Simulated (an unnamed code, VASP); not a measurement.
One calculation of Sn, two programs

File INCAR:

```
ALGO     = Normal         # electronic algorithm
EDIFF    = 1E-6           # SCF threshold, eV
ENCUT    = 520            # plane-wave cutoff, eV
GGA      = PS             # functional
ISIF     = 2              # what is computed and relaxed
ISMEAR   = -1             # smearing method
LASPH    = True           # aspherical terms in the spheres
LCHARG   = True           # write CHGCAR
LELF     = True           # ELF
LREAL    = False          # projectors in reciprocal space
LVHAR    = True         
LWAVE    = False          # write WAVECAR
NBANDS   = 21             # bands
NELM     = 80             # most SCF steps
PREC     = Accurate       # precision mode
SIGMA    = 0.1            # smearing width, eV
```

The input KPOINTS:

```
k-points
0
Gamma
  14 14 14
```

Contents of POSCAR:

```
Sn
1.0
    0.0000000000      3.3979341521      3.3979341521
    3.3979341521      0.0000000000      3.3979341521
    3.3979341521      3.3979341521      0.0000000000
Sn
2
Direct
    0.5000000000      0.5000000000      0.5000000000
    0.7500000000      0.7500000000      0.7500000000
```

Input for the unnamed code:

```yaml
crystal:
  lattice:
    - [0.0, 3.3979341491, 3.3979341491]
    - [3.3979341491, 0.0, 3.3979341491]
    - [3.3979341491, 3.3979341491, 0.0]
  atoms:
    - { symbol: Sn, position: [0.5, 0.5, 0.5] }
    - { symbol: Sn, position: [0.75, 0.75, 0.75] }
hamiltonian:
  xc: pbesol
  pseudopotentials:
    kind: paw
    paw:
      Sn: "pseudopotentials/Sn.paw"
basis:
  ecutwfc: 420
  fft_grid_basis: typed
kpoints:
  mp_grid: { grid: [14, 14, 14], shift: [0, 0, 0] }
magnetization:
  spin_polarized: false
scf:
  occupations: { method: fermi_dirac, width: 0.1 }
output:
  stress: true
```

Alike in both runs: task single point; functional PBEsol; k mesh 14 × 14 × 14; occupations fermi-dirac, width 0.1 eV; no spin polarisation.

|  | VASP | unnamed code |
| --- | --- | --- |
| version | VASP 6.6.1 | unnamed code |
| potentials or method | VASP PAW PBE potentials, release 64 (Sn_d) | plane waves (420 eV) with PAW, scalar-relativistic |
| plane-wave cutoff (eV) | 520 | 420 |
| valence electrons in the cell | 28 | 28 |

VASP gave:

```
pressure (GPa) : -3.7
```

**Question.** What did the unnamed code give for the same quantities?

**Answer.** Pressure (GPa): -3.6.

VASP's potentials were made for PBE, not for PBEsol, and the unnamed code warns of the same on its side.
